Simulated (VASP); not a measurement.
The system is Tc.

```
Tc
1.0
     3.85000    0.00000    0.00000
     0.00000    3.85000    0.00000
     0.00000    0.00000    3.85000
Tc
4
Direct
  0.00000 0.00000 0.00000
  0.00000 0.50000 0.50000
  0.50000 0.00000 0.50000
  0.50000 0.50000 0.00000
```

This isn't the form of Tc at room conditions, which is hcp.

```yaml
Program: VASP 6.6.1
Task: relaxation of volume and atoms at fixed shape
Functional: LDA
Potentials_or_basis: VASP PAW LDA potentials, release 64 (Tc_pv)
Cutoff: 500 eV
k_mesh: 5 × 5 × 5
Occupations: fermi-dirac, width 0.1 eV
Spin: no spin polarisation
```

At the start: pressure -9.2 GPa; volume 14.27 Å³/atom.

Q: How do energy, volume and symmetry change on relaxing?

A: Over 4 steps the energy falls by 12.1 meV/atom and the volume is 13.86 Å³/atom (-2.9 %); space group Fm-3m (No. 225, to 0.1 Å) before and after.

The path:
```tsv
step	energy change (eV)	largest force (eV/Å)	pressure (GPa)	volume (Å³)
1	0.0000	0.0000	-9.22	57.07
2	0.4812	0.0000	37.65	50.55
3	-0.0483	0.0000	-0.39	55.49
4	-0.0484	0.0000	-0.04	55.44
```

Final structure:
```xyz
4
Lattice="3.8130 0.0000 0.0000 0.0000 3.8130 0.0000 0.0000 0.0000 3.8130" Properties=species:S:1:pos:R:3 pbc="T T T"
Tc    0.0000    3.8130    0.0000
Tc    3.8130    1.9065    1.9065
Tc    1.9065    0.0000    1.9065
Tc    1.9065    1.9065    0.0000
```

Cost: the LDA cell relaxation behind this (4 atoms in its input) took 54 s (wall time) on one MPI rank of Intel Xeon 8481C. Launch command: `mpirun -np 1 vasp_std > vasp.out`. The host was shared with other jobs, which can slow a run.
